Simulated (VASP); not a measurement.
# CsBr (Fm-3m) in VASP: a series of runs

CsBr is run at these levels: PBE; tasks: single point.

All numbers are computed with VASP 6.6.1; they aren't measurements. Logs are shortened: lines on timing, memory, paths and dates and some standing lists are left out, and cuts for length are marked.

**1. The cell of the first run**

The structure is cubic, space group Fm-3m (No. 225). The conventional cell has a = 7.289 Å, b = 7.289 Å, c = 7.289 Å, α = 90.00°, β = 90.00°, γ = 90.00°. Cs (site symmetry m-3m) has 6 Br at 3.64 Å within 4.8 Å. Br (site symmetry m-3m) has 6 Cs at 3.64 Å within 4.8 Å.

**2. Single point, PBE (Cl replaced by Br, lengths x 1.031, strained)**

Contents of INCAR:

```
ALGO     = Normal         # electronic algorithm
EDIFF    = 1E-6           # SCF threshold, eV
ENCUT    = 500            # plane-wave cutoff, eV
GGA      = PE             # functional
GGA_COMPAT= F            
ISIF     = 2              # what is computed and relaxed
ISMEAR   = 0              # smearing method
LASPH    = T              # aspherical terms in the spheres
LCHARG   = F              # write CHGCAR
LREAL    = F              # projectors in reciprocal space
LWAVE    = F              # write WAVECAR
NBANDS   = 15             # bands
NELM     = 120            # most SCF steps
PREC     = Accurate       # precision mode
SIGMA    = 0.1            # smearing width, eV
```

Contents of KPOINTS:

```
k-points
0
Gamma
  4 4 4
```

Contents of POSCAR:

```
CsBr
1.0
    0.0000000000      3.6447166405      3.6447166405
    3.6447166405      0.0000000000      3.6447166405
    3.6447166405      3.6447166405      0.0000000000
Cs Br
1 1
Direct
    0.0000000000      0.0000000000      0.0000000000
    0.5000000000      0.5000000000      0.5000000000
```

Potentials or basis: VASP PAW PBE potentials, release 64 (Cs_sv, Br).

Launch:

```sh
$ cat potpaw_PBE.64/Cs_sv/POTCAR potpaw_PBE.64/Br/POTCAR > POTCAR
$ mpirun -np 1 vasp_std > vasp.out
```

OUTCAR:

```text
EDIFF = 1E-6
   ENCUT = 500
   GGA = PE
   ISIF = 2
   ISMEAR = 0
   LASPH = T
   LREAL = F
   NELM = 120
   PREC = Accurate

 ion  position               nearest neighbor table
   1  0.000  0.000  0.000-
   2  0.500  0.500  0.500-

  LATTYP: Found a face centered cubic cell.
 ALAT       =     7.2894332810

  Lattice vectors:

 A1 = (   0.0000000000,   3.6447166405,   3.6447166405)
 A2 = (   3.6447166405,   0.0000000000,   3.6447166405)
 A3 = (   3.6447166405,   3.6447166405,   0.0000000000)

Analysis of symmetry for initial positions (statically):
=====================================================================
 Subroutine PRICEL returns:
 Original cell was already a primitive cell.

 Routine SETGRP: Setting up the symmetry group for a
 face centered cubic supercell.

 Subroutine GETGRP returns: Found 48 space group operations
 (whereof 48 operations were pure point group operations)
 out of a pool of 48 trial point group operations.

The static configuration has the point symmetry O_h .

Analysis of symmetry for dynamics (positions and initial velocities):
=====================================================================
 Subroutine PRICEL returns:
 Original cell was already a primitive cell.

 Routine SETGRP: Setting up the symmetry group for a
 face centered cubic supercell.

 Subroutine GETGRP returns: Found 48 space group operations
 (whereof 48 operations were pure point group operations)
 out of a pool of 48 trial point group operations.

The dynamic configuration has the point symmetry O_h .

 Subroutine INISYM returns: Found 48 space group operations
 (whereof 48 operations are pure point group operations),
 and found     1 'primitive' translations

----------------------------------------------------------------------------------------

                                     Primitive cell

  volume of cell :      96.8325

  direct lattice vectors                    reciprocal lattice vectors
     0.000000000  3.644716640  3.644716640    -0.137184876  0.137184876  0.137184876
     3.644716640  0.000000000  3.644716640     0.137184876 -0.137184876  0.137184876
     3.644716640  3.644716640  0.000000000     0.137184876  0.137184876 -0.137184876

  length of vectors
     5.154407704  5.154407704  5.154407704     0.237611175  0.237611175  0.237611175

  position of ions in fractional coordinates (direct lattice)
     0.000000000  0.000000000  0.000000000
     0.500000000  0.500000000  0.500000000

  ion indices of the primitive-cell ions
   primitive index   ion index
                 1           1
                 2           2

----------------------------------------------------------------------------------------

 KPOINTS: k-points

Automatic generation of k-mesh.
 Grid dimensions read from file:
 generate k-points for:    4    4    4

 Generating k-lattice:

  Cartesian coordinates                     Fractional coordinates (reciprocal lattice)
    -0.034296219  0.034296219  0.034296219     0.250000000  0.000000000  0.000000000
     0.034296219 -0.034296219  0.034296219     0.000000000  0.250000000  0.000000000
     0.034296219  0.034296219 -0.034296219     0.000000000  0.000000000  0.250000000

  Length of vectors
     0.059402794  0.059402794  0.059402794

  Shift w.r.t. Gamma in fractional coordinates (k-lattice)
     0.000000000  0.000000000  0.000000000

 Subroutine IBZKPT returns following result:
 ===========================================

 Found      8 irreducible k-points:

 Following reciprocal coordinates:
            Coordinates               Weight
  0.000000  0.000000  0.000000      1.000000
  0.250000  0.000000  0.000000      8.000000
  0.500000  0.000000  0.000000      4.000000
  0.250000  0.250000  0.000000      6.000000
  0.500000  0.250000  0.000000     24.000000
 -0.250000  0.250000  0.000000     12.000000
  0.500000  0.500000  0.000000      3.000000
 -0.250000  0.500000  0.250000      6.000000
   k-points           NKPTS =      8   k-points in BZ     NKDIM =      8   number of bands    NBANDS=     15
   number of dos      NEDOS =    301   number of ions     NIONS =      2
   total plane-waves  NPLWV =  64000
   dimension x,y,z NGX =    40 NGY =   40 NGZ =   40
   dimension x,y,z NGXF=    80 NGYF=   80 NGZF=   80
   ions per type =               1   1
   NGX,Y,Z   is equivalent  to a cutoff of  12.90, 12.90, 12.90 a.u.
   NGXF,Y,Z  is equivalent  to a cutoff of  25.80, 25.80, 25.80 a.u.
 SYSTEM =  unknown system
   PREC   = accura    normal or accurate (medium, high low for compatibility)
   ISTART =      0    job   : 0-new  1-cont  2-samecut
   ICHARG =      2    charge: 1-file 2-atom 10-const
   ISPIN  =      1    spin polarized calculation?
   LNONCOLLINEAR =      F non collinear calculations
   LSORBIT =      F    spin-orbit coupling
   LASPH  =      T    aspherical Exc in radial PAW
   ENCUT  =  500.0 eV  36.75 Ry    6.06 a.u.   9.40  9.40  9.40*2*pi/ulx,y,z
   NELM   =    120;   NELMIN=  2; NELMDL= -5     # of ELM steps
   EDIFF  = 0.1E-05   stopping-criterion for ELM
   LREAL  =      F    real-space projection
   EDIFFG = 0.1E-04   stopping-criterion for IOM
   NSW    =      0    number of steps for IOM
   IBRION =     -1    ionic relax: 0-MD 1-quasi-New 2-CG
   NFREE  =      0    steps in history (QN), initial steepest desc. (CG)
   ISIF   =      2    stress and relaxation
   ISYM   =      2    0-nonsym 1-usesym 2-fastsym
   POTIM  = 0.5000    time-step for ionic-motion
   TEBEG  =    0.0;   TEEND  =   0.0 temperature during run
   PSTRESS=    0.0 pullay stress
   NELECT =      16.0000    total number of electrons
   NUPDOWN=      -1.0000    fix difference up-down
   EMIN   =  10.00;   EMAX   =-10.00  energy-range for DOS
   EFERMI =   0.00;   METHOD = LEGACY
   ISMEAR =     0;   SIGMA  =   0.10  broadening in eV -4-tet -1-fermi 0-gaus
   EFERMI_NEDOS =   21; number of points for ismear=-14 and -15
   IALGO  =     38    algorithm
   IMIX   =      4    mixing-type and parameters
     AMIX     =   0.40;   BMIX     =  1.00
     AMIX_MAG =   1.60;   BMIX_MAG =  1.00
  volume/ion in A,a.u.               =      48.42       326.73
  Fermi-wavevector in a.u.,A,eV,Ry     =   0.898341  1.697618 10.980118  0.807016
  Thomas-Fermi vector in A             =   2.021038
   LORBIT       =      0    0 simple, 1 ext, 2 COOP (PROOUT), +10 PAW based schemes
   GGA     = PE    functional components
   LHFCALC =     F    Hartree Fock is set to
   AEXX    =    0.0000 exact exchange contribution
   IVDW    =     0    specifies the selected vdW correction
   LEPSILON=     F    determine dielectric tensor
   LRPA    =     F    only Hartree local field effects (RPA)
 non-spin polarized calculation
 Gauss-broadening in eV      SIGMA  =   0.10
  energy-cutoff  :      500.00
  volume of cell :       96.83
 maximum number of plane-waves:      2477
 NGX is ok and might be reduce to    40
   NGX = 19   NGY = 19   NGZ = 19

 number of electron      15.9999998 magnetization

 Free energy of the ion-electron system (eV)
  ---------------------------------------------------
  ext. energy  EPLUGINS =         0.00000000
  ---------------------------------------------------
  free energy    TOTEN  =        -6.09816433 eV

  energy without entropy =       -6.09816433  energy(sigma->0) =       -6.09816433

 E-fermi :  -1.1236     XC(G=0):  -7.0470

 val. band max:       -1.5544759912   @ k =   0.0000   0.0000   0.0000
 cond. band min:       2.8089132379   @ k =   0.0000   0.0000   0.0000
 fundamental gap:      4.3633892291
 Fermi energy:        -1.1235822368

 k-point     1 :       0.0000    0.0000    0.0000
  band No.  band energies     occupation
      1     -20.9108      2.00000
      2     -13.5910      2.00000
      3      -7.6729      2.00000
      4      -7.6729      2.00000
      5      -7.6729      2.00000
      6      -1.5545      2.00000
      7      -1.5545      2.00000
      8      -1.5545      2.00000
      9       2.8089      0.00000
     10       4.9145      0.00000
     11       4.9145      0.00000
     12       4.9145      0.00000
     13       5.6874      0.00000
     14       5.6874      0.00000
     15       8.4726      0.00000

 k-point     2 :       0.2500    0.0000    0.0000
  band No.  band energies     occupation
      1     -20.9005      2.00000
      2     -13.6106      2.00000
      3      -7.7024      2.00000
      4      -7.6766      2.00000
      5      -7.6766      2.00000
      6      -1.9527      2.00000
      7      -1.7402      2.00000
      8      -1.7402      2.00000
      9       3.9822      0.00000
     10       4.8590      0.00000
     11       5.5445      0.00000
     12       5.5445      0.00000
     13       6.5332      0.00000
     14       6.5332      0.00000
     15       9.8487      0.00000

 k-point     3 :       0.5000    0.0000    0.0000
  band No.  band energies     occupation
      1     -20.8902      2.00000
      2     -13.6302      2.00000
      3      -7.7320      2.00000
      4      -7.6801      2.00000
      5      -7.6801      2.00000
      6      -2.2656      2.00000
      7      -1.9099      2.00000
      8      -1.9099      2.00000
      9       5.1885      0.00000
     10       5.3884      0.00000
     11       6.6359      0.00000
     12       6.6359      0.00000
     13       8.2963      0.00000
     14       8.3228      0.00000
     15       8.3282      0.00000
[... 55 lines left out ...]
 k-point     7 :       0.5000    0.5000    0.0000
  band No.  band energies     occupation
      1     -20.8852      2.00000
      2     -13.5855      2.00000
      3      -7.9717      2.00000
      4      -7.7922      2.00000
      5      -7.7922      2.00000
      6      -1.6708      2.00000
      7      -1.5820      2.00000
      8      -1.5820      2.00000
      9       3.5246      0.00000
     10       5.1504      0.00000
     11       6.5955      0.00000
     12       7.1156      0.00000
     13       7.1451      0.00000
     14       7.8750      0.00000
     15       7.8750      0.00000

 k-point     8 :      -0.2500    0.5000    0.2500
  band No.  band energies     occupation
      1     -20.8847      2.00000
      2     -13.5998      2.00000
      3      -7.8828      2.00000
      4      -7.8828      2.00000
      5      -7.6846      2.00000
      6      -1.9670      2.00000
      7      -1.6509      2.00000
      8      -1.6509      2.00000
      9       4.8503      0.00000
     10       4.8503      0.00000
     11       5.8806      0.00000
     12       6.6534      0.00000
     13       7.8999      0.00000
     14       7.9896      0.00000
     15       9.3060      0.00000

------------------------ aborting loop because EDIFF is reached ----------------------------------------

  FORCE on cell =-STRESS in cart. coord.  units (eV):
  Direction    XX          YY          ZZ          XY          YZ          ZX
  --------------------------------------------------------------------------------------
  -------------------------------------------------------------------------------------
  Total        0.3034219      0.3034219      0.3034219      0.0000000      0.0000000     -0.0000000
  in kB        5.0203754      5.0203754      5.0203754      0.0000000      0.0000000     -0.0000000
  external PRESSURE =       5.0203754 kB  Pullay stress =       0.0000000 kB

 VOLUME and BASIS-vectors are now :
 -----------------------------------------------------------------------------
  energy-cutoff  :      500.00
  volume of cell :       96.83
      direct lattice vectors                 reciprocal lattice vectors
     0.000000000  3.644716640  3.644716640    -0.137184876  0.137184876  0.137184876
     3.644716640  0.000000000  3.644716640     0.137184876 -0.137184876  0.137184876
     3.644716640  3.644716640  0.000000000     0.137184876  0.137184876 -0.137184876

 POSITION                                       TOTAL-FORCE (eV/Angst)
 -----------------------------------------------------------------------------------
      0.00000      0.00000      0.00000         0.000000      0.000000     -0.000000
      3.64472      3.64472      3.64472         0.000000      0.000000      0.000000
 -----------------------------------------------------------------------------------
    total drift:                                0.000000     -0.000000      0.000000

  FREE ENERGIE OF THE ION-ELECTRON SYSTEM (eV)
  ---------------------------------------------------
  free  energy   TOTEN  =        -6.0981643275 eV

  energy  without entropy=       -6.0981643275  energy(sigma->0) =       -6.09816433
```

Run time: 29 s. Hardware: 1 thread of Intel Xeon 8259CL, shared host; peak memory 0.2 GiB.

What came out:

```
Free energy            : -6.0982 eV
Pressure               : 0.5 GPa
Band gap on the k mesh : 4.36 eV
```

Caveat: the cell differs from its parent crystal (Cl replaced by Br, lengths x 1.031, strained); spin-orbit coupling is left out, which moves the levels of the heavy elements.

**3. Single point, PBE (Cl replaced by Br, lengths x 1.031, strained)**

Contents of INCAR:

```
SYSTEM = CsBr
PREC = Accurate
ENCUT = 500
EDIFF = 1E-6
ISMEAR = 0
SIGMA = 0.02
LREAL = .False.
LASPH = .True.
NELM = 120
ALGO = Normal
ISIF = 2
LWAVE = .False.
LCHARG = .False.
GGA = PE
NBANDS = 15
GGA_COMPAT = .False.
```

Contents of KPOINTS:

```
Automatic mesh
0
Gamma
  6 6 6
  0 0 0
```

POSCAR is that of step 2.

Potentials or basis: VASP PAW PBE potentials, release 64 (Cs_sv, Br).

Launch:

```sh
$ cat potpaw_PBE.64/Cs_sv/POTCAR potpaw_PBE.64/Br/POTCAR > POTCAR
$ mpirun -np 1 vasp_std > vasp.out
```

Run time: 52 s. Hardware: 1 thread of Intel Xeon 8259CL, shared host; peak memory 0.21 GiB.

The run converged. Its results:

```yaml
Free_energy: -6.0983 eV
Pressure: 0.5 GPa
Band_gap_on_the_k_mesh: 4.36 eV
```

Levels at points of the mesh, in eV from the valence-band top:
```
           k point  band 4  band 5  band 6  band 7  band 8  band 9  band 10  band 11  band 12  band 13
(0.00, 0.00, 0.00)   -6.12   -6.12    0.00    0.00    0.00    4.36     6.47     6.47     6.47     7.24
(0.50, 0.00, 0.00)   -6.13   -6.13   -0.71   -0.36   -0.36    6.74     6.94     8.19     8.19     9.85
(0.50, 0.50, 0.00)   -6.24   -6.24   -0.12   -0.03   -0.03    5.08     6.71     8.15     8.67     8.70
```

Caveat: the cell differs from its parent crystal (Cl replaced by Br, lengths x 1.031, strained); spin-orbit coupling is left out, which moves the levels of the heavy elements.
